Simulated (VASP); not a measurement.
A run of VASP 6.6.1 is set up as follows.

INCAR

```
ALGO = Normal
EDIFF = 1E-6
ENCUT = 500
GGA_COMPAT = False
ISIF = 2
ISMEAR = 0
LASPH = True
LCHARG = False
LREAL = False
LWAVE = False
NBANDS = 10
NELM = 120
PREC = Accurate
SIGMA = 0.02
```

Contents of KPOINTS:

```
k-points
0
Gamma
  6 6 6
```

The input POSCAR:

```
K
1.0
    4.3815424333     -0.0000000243     -0.0000000420
   -1.4605141216      4.1309578303     -0.0000000420
   -1.4605141216     -2.0654788545      3.5775144580
K
1
Direct
    0.0000000000      0.0000000000      0.0000000000
```

Potentials or basis: VASP PAW LDA potentials, release 64 (K_sv).

Launch:

```bash
$ cat potpaw_LDA.64/K_sv/POTCAR > POTCAR
$ mpirun -np 1 vasp_std > vasp.out
```

Task: Predict the band gap on the k mesh.

Result: Zero (an odd number of electrons rules out a gap without spin polarisation).

Task: What does it give for the pressure?

Result: 0.0 GPa.

Time and hardware: the LDA single point behind this took 8.2 s of wall time on one MPI rank of Intel Xeon 8481C. The host was shared with other jobs.
